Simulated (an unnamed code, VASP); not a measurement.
## AlGa2As3 in VASP and in the unnamed code

```
Al Ga As
1.0
    -1.90530    3.79773    4.72207
     1.90530   -3.79773    4.72207
     1.90530    3.79773   -4.72207
Al Ga As
1 2 3
Cartesian
  1.9053 0.0000 0.0000
  0.0000 0.0000 2.0454
  0.0000 0.0000 7.3987
  0.0000 1.8209 0.0000
  0.0000 5.7745 0.0000
  0.0000 0.0000 4.7221
```

Alike in both runs: functional PBE; k mesh 12 × 12 × 12; occupations gaussian, width 0.1 eV; no spin polarisation.

The unnamed code relaxed the structure, and its values are those at the end. VASP's run is a single point on that final structure, the one shown.

|  | VASP | unnamed code |
| --- | --- | --- |
| version | VASP 6.6.1 | unnamed code |
| potentials or method | VASP PAW PBE potentials, release 64 (Al, Ga_d, As) | scalar-relativistic, plane waves, PAW |
| plane-wave cutoff (eV) | 520 | 420 |
| valence electrons in the cell | 44 | 74 |

|  | VASP | unnamed code | unnamed code less VASP |
| --- | --- | --- | --- |
| gap on the k mesh at the Fermi level (eV) | none | none | - |
| pressure (GPa) | 0.1 | 0.0 | -0.12 |
| rms of the force components (eV/Å) | 0.004 | 0.000 | -0.0040 |

A gap of «none» marks a metal or a gap that the smearing closes. VASP's potentials hold 44 valence electrons a cell and the unnamed code's 74, so a difference there can come from the potentials and not from the codes.

Cost of the runs:

- unnamed code: 8.9 min of wall time on 1 thread of an AMD EPYC (Zen 3), started by `dft run input.yaml --threads 1 --pin off --max-ram 2560MiB --backend cpu --events-out ev --progress --plain --runs-dir out`.

Each time is that of a single run on a shared host, so it is rough. The unnamed code's time covers its whole relaxation, of 4 steps. The unnamed code was a development build.
